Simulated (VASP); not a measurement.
## TiB2: elastic constants with PBEsol

Crystal: TiB2.

```
Ti B
1.0
     3.01068    0.00000    0.00000
    -1.50534    2.60733    0.00000
     0.00000    0.00000    3.17524
Ti B
1 2
Direct
  0.00000 0.00000 0.00000
  0.33333 0.66667 0.50000
  0.66667 0.33333 0.50000
```

| Item | Value |
| --- | --- |
| Program | VASP 6.6.1 |
| Task | elastic constants |
| Functional | PBEsol |
| Potentials or basis | VASP PAW PBE potentials, release 64 (Ti_sv, B) |
| Cutoff | 600 eV |
| k mesh | 16 × 16 × 14 |
| Occupations | fermi-dirac, width 0.05 eV |
| Spin | no spin polarisation |
| Dipole correction | no |
| Ions in elastic constants | relaxed |
| Further INCAR settings | ALGO = Normal; EDIFF = 1e-08; NBANDS = 16; IBRION = 6; POTIM = 0.015; NSW = 1; ISIF = 3 |

The voigt bulk modulus is 276 GPa and the highest phonon frequency at Γ is 918 cm⁻¹.

Phonon frequencies in cm⁻¹ (negative: imaginary):
| q point | frequencies |
| --- | --- |
| (0.000, 0.000, 0.000) | 0 0 0 533 533 538 570 918 918 |

Elastic tensor in Voigt notation (GPa, in the Cartesian axes of the cell as first typed):
```
697  73 114   0   0   0
 73 697 114   0   0   0
114 114 491   0   0   0
  0   0   0 285   0   0
  0   0   0   0 285   0
  0   0   0   0   0 312
```

Clamped-ion elastic tensor (GPa):
```
703  67 114   0   0   0
 67 703 114   0   0   0
114 114 491   0   0   0
  0   0   0 285   0   0
  0   0   0   0 285   0
  0   0   0   0   0 318
```

Run time: 68 min on 1 thread of Oxide Virtual Turin-like Processor, on a shared host, peak memory 0.88 GiB.

Note on the elastic constants: the cell is under a pressure of 2.3 GPa, the mean of the first three numbers on OUTCAR's first "in kB" line. By the convention of its IBRION = 6 tables, VASP leaves the pressure out of the nine constants of the upper-left block (C11, C12, …, C33). The slopes of stress against strain, which give the moduli and decide stability, include it. So 2.3 GPa was added to those nine, and the others, such as C44, are unchanged. That makes C11 697 GPa in place of 695, and the Voigt bulk modulus 276 GPa in place of 274.

Caveat: the cell is under stress, which shifts elastic constants; the PAW data sets were made with another functional, which shifts forces and pressure a little.
